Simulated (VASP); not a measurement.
# Si11GeO24 (a cell with a defect) in VASP: notebook, part 2 of 2

VASP 6.6.1. Earlier steps stand in the parts before.

### 3 Single point, PBE

File INCAR:

```
ALGO = Normal ; EDIFF = 1E-6
ENCUT = 520 ; GGA = PE
GGA_COMPAT = False ; ISIF = 2
ISMEAR = -1 ; LASPH = True
LCHARG = False ; LREAL = Auto
LWAVE = False ; NBANDS = 125
NELM = 120 ; PREC = Accurate
SIGMA = 0.01
```

File KPOINTS:

```
Automatic mesh
0
Gamma
  1 1 1
  0.25 0.25 0.25
```

File POSCAR:

```
Si11GeO24
1.0
   -2.5104095100      4.3481568300      5.5092742100
    5.0208190300      0.0000000000      5.5092742100
    5.0208190300      8.6963136500      0.0000000000
Si O Ge
11 24 1
Direct
    0.4058003094      0.9232380296      0.0378372926
    0.9078990467      0.4298906082      0.2793515319
    0.0009541177     -0.0014093018      0.2626195073
    0.5023052324      0.4977308902      0.0114655129
    0.0911096991      0.5696273508      0.4523307392
    0.5971347761      0.0680418127      0.2023746774
    0.4025684796      0.9399945123      0.5364174547
    0.9050737504      0.4293880114      0.7840966586
    0.0024861733      0.0009391596      0.7625609524
    0.1032552198      0.5702291571      0.9456819449
    0.6014521150      0.0679994013      0.7060208382
    0.0622833788      0.4790399074      0.3366086642
    0.5642603770      0.9703260365      0.0925954145
    0.0661793979      0.8064238479      0.3897645752
    0.5667751923      0.3041883516      0.1369655318
    0.1837319034      0.0219816712      0.1174044028
    0.6853169948      0.5380866356      0.3514381955
    0.3104657281      0.4604886073      0.4736059603
    0.8195425212      0.9732582626      0.2200897946
    0.4318432640      0.6871537716      0.0783209608
    0.9342593839      0.1929061505      0.3237429761
    0.4382821256      0.0224272401      0.3600963454
    0.9462132314      0.5179819949      0.1031465943
    0.0689998773      0.4792416146      0.8320089401
    0.5628053075      0.9919868303      0.5863995389
    0.0749132658      0.8074079312      0.8855904132
    0.5826893885      0.3040920595      0.6518897341
    0.1799889009      0.0385781736      0.6151280624
    0.6862179715      0.5277284750      0.8683198301
    0.3251903726      0.4724584669      0.9637729746
    0.8236749748      0.9652731989      0.7228270211
    0.4257302789      0.7035118647      0.5882708814
    0.9314877077      0.1924209871      0.8274787447
    0.4415569774      0.0149422276      0.8618477689
    0.9297227782      0.5228138964      0.6087636952
    0.5015237165      0.5017263768      0.5150209551
```

Potentials or basis: VASP PAW PBE potentials, release 64 (Si, O, Ge_d).

Launch:

```sh
> cat potpaw_PBE.64/Si/POTCAR potpaw_PBE.64/O/POTCAR potpaw_PBE.64/Ge_d/POTCAR > POTCAR
> mpirun -np 1 vasp_std > vasp.out
```

Wall time 3.1 min (1 thread of Intel Xeon 8259CL, shared host); peak memory 0.53 GiB.

The run converged. Its results:

```
Free energy            : -279.9507 eV
Pressure               : 0.2 GPa
Largest force          : 0.095 eV/Å
Band gap on the k mesh : 5.57 eV
```

Forces on the atoms (eV/Å):
```
Si   0.006 -0.008 -0.003
Si  -0.014 -0.007  0.011
Si   0.006  0.004  0.003
Si   0.007  0.009 -0.001
Si  -0.002 -0.014 -0.011
Si  -0.013 -0.001  0.001
Si   0.017 -0.023  0.019
Si   0.015 -0.008  0.002
Si   0.004  0.017  0.001
Si  -0.011  0.005 -0.003
Si  -0.022  0.004 -0.015
O    0.011 -0.001 -0.006
O    0.010 -0.007 -0.003
O   -0.006 -0.004 -0.002
O   -0.008 -0.005 -0.009
O    0.002  0.013 -0.004
O    0.064  0.030 -0.063
O   -0.006  0.069  0.064
O    0.012  0.007  0.001
O   -0.003 -0.011  0.007
O    0.001 -0.009  0.002
O   -0.006  0.009  0.004
O   -0.010  0.002  0.002
O    0.005 -0.011 -0.010
O    0.010 -0.004 -0.007
O   -0.010 -0.012 -0.005
O    0.025 -0.077  0.037
O   -0.005  0.007 -0.003
O   -0.005  0.012 -0.004
O    0.009  0.005  0.010
O    0.010  0.003  0.005
O   -0.078 -0.018 -0.042
O   -0.006 -0.007  0.006
O   -0.009  0.008  0.001
O   -0.008  0.006  0.008
Ge   0.007  0.015  0.006
```

Stress tensor (GPa, compression positive):
```
 0.23 -0.18 -0.21
-0.18  0.04  0.11
-0.21  0.11  0.21
```

Levels at points of the mesh, in eV from the valence-band top:
| k point | band 97 | band 98 | band 99 | band 100 | band 101 | band 102 | band 103 | band 104 | band 105 | band 106 |
| --- | --- | --- | --- | --- | --- | --- | --- | --- | --- | --- |
| (0.25, 0.25, 0.25) | -0.30 | -0.23 | -0.17 | -0.08 | 0.00 | 5.57 | 6.90 | 8.07 | 8.18 | 8.41 |

Caveat: the k points lie up to 0.92 Å⁻¹ apart.

### 4 Single point, PBE

File INCAR:

```
PREC     = Accurate       # precision mode
ENCUT    = 520            # plane-wave cutoff, eV
EDIFF    = 1E-6           # SCF threshold, eV
ISMEAR   = -1             # smearing method
SIGMA    = 0.01           # smearing width, eV
LREAL    = Auto         
LASPH    = T              # aspherical terms in the spheres
NELM     = 120            # most SCF steps
ALGO     = Normal         # electronic algorithm
ISIF     = 2              # what is computed and relaxed
LWAVE    = F              # write WAVECAR
LCHARG   = T              # write CHGCAR
GGA      = PE             # functional
LELF     = T              # ELF
LVHAR    = T            
NELECT   = 201.0        
NBANDS   = 125            # bands
GGA_COMPAT= F
```

KPOINTS is that of step 3.

File POSCAR:

```
Si11GeO24
1.0
   -2.5104095100      4.3481568300      5.5092742100
    5.0208190300      0.0000000000      5.5092742100
    5.0208190300      8.6963136500      0.0000000000
Si O Ge
11 24 1
Direct
    0.4033707878      0.9231697042      0.0390373120
    0.9050612083      0.4298180387      0.2807462342
   -0.0016763985     -0.0013572516      0.2642587513
    0.4993799095      0.4976345593      0.0127611192
    0.0884782206      0.5696207274      0.4536404252
    0.5943892034      0.0674133692      0.2036864451
    0.4000607673      0.9397003246      0.5372522860
    0.9022406520      0.4296778945      0.7848471533
   -0.0006032301      0.0010594858      0.7637697610
    0.0996210080      0.5703494916      0.9467954059
    0.5983178508      0.0678824095      0.7069935766
    0.0595175954      0.4803217798      0.3371567099
    0.5625899137      0.9708169770      0.0926106198
    0.0642059458      0.8063262591      0.3910717352
    0.5636659577      0.3037194353      0.1378499114
    0.1815791861      0.0220610835      0.1191407042
    0.6826346674      0.5381344956      0.3531542493
    0.3074479851      0.4593688652      0.4755341586
    0.8168162160      0.9734097454      0.2216798701
    0.4288968902      0.6869358237      0.0798251717
    0.9315588061      0.1927563803      0.3256296313
    0.4351373519      0.0210099547      0.3609478916
    0.9434351182      0.5167117860      0.1043882976
    0.0658554722      0.4805363543      0.8323040671
    0.5597540959      0.9932335566      0.5867069913
    0.0711389168      0.8076095484      0.8871227903
    0.5801100554      0.3040103526      0.6538605320
    0.1774231080      0.0383893368      0.6165791632
    0.6834394165      0.5282915201      0.8696688331
    0.3221077717      0.4731285382      0.9645505572
    0.8209217893      0.9649558095      0.7236148320
    0.4226430495      0.7031844673      0.5903774323
    0.9283499676      0.1928079630      0.8283220364
    0.4386646485      0.0136459256      0.8628716342
    0.9258510590      0.5227779700      0.6095534716
    0.4983703817      0.5016334413      0.5168082026
```

Launch:

```sh
> cat potpaw_PBE.64/Si/POTCAR potpaw_PBE.64/O/POTCAR potpaw_PBE.64/Ge_d/POTCAR > POTCAR
> mpirun -np 1 vasp_std > vasp.out
```

Wall time 3.3 min (1 thread of Intel Xeon 8259CL, shared host); peak memory 0.54 GiB.

Results (log left out):

```yaml
Free_energy: -280.5524 eV
Largest_force: 0.103 eV/Å
```

Forces in eV/Å, atoms in the order of the input:
```
Si   0.003 -0.011  0.001
Si  -0.009  0.002  0.002
Si   0.011  0.020 -0.003
Si   0.001  0.013  0.006
Si   0.005 -0.009 -0.006
Si  -0.005  0.002 -0.005
Si   0.013 -0.016  0.020
Si   0.016 -0.022  0.002
Si  -0.003  0.011 -0.003
Si  -0.014 -0.007  0.006
Si  -0.031 -0.005 -0.013
O    0.006 -0.009 -0.005
O    0.013 -0.009 -0.007
O   -0.008 -0.011 -0.002
O   -0.008 -0.005 -0.007
O    0.000  0.015 -0.002
O    0.059  0.031 -0.056
O   -0.008  0.074  0.071
O    0.011 -0.001  0.003
O   -0.002 -0.011  0.004
O   -0.005 -0.016  0.006
O   -0.010  0.006  0.009
O   -0.009  0.007  0.004
O    0.010 -0.001 -0.009
O    0.010 -0.001 -0.007
O   -0.008 -0.007 -0.005
O    0.027 -0.079  0.038
O    0.002  0.008 -0.010
O   -0.006  0.016 -0.010
O    0.014  0.005  0.004
O    0.019  0.010  0.007
O   -0.079 -0.020 -0.038
O   -0.003 -0.008  0.001
O   -0.003  0.010  0.003
O   -0.015  0.013  0.006
Ge   0.007  0.006 -0.008
```

Levels at points of the mesh, in eV from the Fermi level:
| k point | band 98 | band 99 | band 100 | band 101 | band 102 | band 103 | band 104 | band 105 |
| --- | --- | --- | --- | --- | --- | --- | --- | --- |
| (0.25, 0.25, 0.25) | -0.23 | -0.15 | -0.07 | 0.00 | 5.65 | 6.97 | 8.15 | 8.26 |

Caveat: the k points lie up to 0.92 Å⁻¹ apart, too coarse for converged energies and pressures of a metal; the cell carries a net charge on a neutralising background, which shifts energy and pressure; the cell is charged against a uniform background, so pressure and absolute levels hang on convention; an odd number of electrons without spin polarisation forces a metal; a magnetic or distorted state may lie lower.
